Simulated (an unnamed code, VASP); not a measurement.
# Two plane-wave programs on HfS2

```
Hf S
1.0
     3.77551    0.00000    0.00000
    -1.88775    3.26969    0.00000
     0.00000    0.00000    6.11349
Hf S
1 2
Direct
  0.00000 0.00000 0.00000
  0.33333 0.66667 0.22536
  0.66667 0.33333 0.77464
```

Change from the starting cell: hydrostatic strain +4.0%.

Alike in both runs: task single point; functional r2SCAN; k mesh 12 × 12 × 4; non-collinear spin, spin-orbit coupling.

|  | VASP | unnamed code |
| --- | --- | --- |
| version | VASP 6.6.1 | unnamed code |
| potentials or method | VASP PAW PBE potentials, release 64 (Hf_pv, S) | plane waves, PAW |
| plane-wave cutoff (eV) | 550 | 500 |
| occupations | gaussian, width 0.01 eV | fixed |
| valence electrons in the cell | 22 | 38 |

```csv
,VASP,unnamed code,unnamed code less VASP
pressure (GPa),-4.3,-3.7,+0.54
"traceless stress, the component that is largest in VASP (GPa)",3.46,3.34,-0.120
rms of the force components (eV/Å),0.053,0.021,-0.0318
```

VASP's potentials were made for PBE, not for r2SCAN. Atom by atom the forces differ by 0.032 eV/Å (rms over components). VASP's potentials hold 22 valence electrons a cell and the unnamed code's 38, so a difference there can come from the potentials and not from the codes.

How long it took:

|  | VASP | unnamed code |
| --- | --- | --- |
| wall time | not given | 19 s |
| run on | 1 core | 2 threads |
| processor | virtual AMD Turin | AMD EPYC 7R13 (Zen 3) |
| GPUs | none | 1 NVIDIA H100 GPU |
| launch command | `mpirun -np 1 vasp_ncl > vasp.out` | not recorded |

Each time is that of a single run on a shared host, so it is rough. A run may also have computed things that aren't shown. The unnamed code was a development build.
